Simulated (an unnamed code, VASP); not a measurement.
Two plane-wave programs on LuHfO2

```xyz
8
Lattice="-3.1036 3.1036 3.1572 3.1036 -3.1036 3.1572 3.1036 3.1036 -3.1572" Properties=species:S:1:pos:R:3 pbc="T T T"
Lu    0.0000    0.0000    1.5786
Lu    0.0000    0.0000    4.7358
Hf    0.0000    3.1036    1.5786
Hf    3.1036    0.0000    1.5786
O     1.0039    4.1076    0.0000
O     2.0997    1.0039    0.0000
O     2.0997   -1.0039    3.1572
O     1.0039    2.0997    3.1572
```

Change from the starting cell: species swapped into the AlTlSe2 type (I4/mcm, No. 140).

Alike in both runs: functional PBE; k mesh 4 × 4 × 4; occupations gaussian, width 0.1 eV; no spin polarisation.

The unnamed code relaxed the structure, and its values are those at the end. VASP's run is a single point on that final structure, the one shown.

|  | VASP | unnamed code |
| --- | --- | --- |
| version | VASP 6.6.1 | unnamed code |
| potentials or method | VASP PAW PBE potentials, release 64 (Lu, Hf_pv, O) | scalar-relativistic, plane waves, PAW |
| plane-wave cutoff (eV) | 520 | 420 |
| valence electrons in the cell | 94 | 126 |

VASP gave:

| Quantity | Value |
| --- | --- |
| gap on the k mesh at the Fermi level (eV) | none |
| pressure (GPa) | -0.9 |
| rms of the force components (eV/Å) | 0.053 |

Q: What did the unnamed code give for the same quantities?

A: gap on the k mesh at the Fermi level (eV): none; pressure (GPa): -0.1; rms of the force components (eV/Å): 0.006.

A gap of «none» marks a metal or a gap that the smearing closes. VASP's potentials hold 94 valence electrons a cell and the unnamed code's 126, so a difference there can come from the potentials and not from the codes.

Spin-orbit coupling is off throughout.

How long it took:

- unnamed code: 99 s of wall time on 1 thread of an Intel Xeon at 2.6 GHz (Ice Lake), started by `dft run input.yaml --threads 1 --pin off --max-ram 2560MiB --backend cpu --events-out ev --progress --plain --runs-dir out`.

Each run was timed once on a shared host, so it is rough. The unnamed code's time covers its whole relaxation, of 11 steps. The unnamed code was a development build.
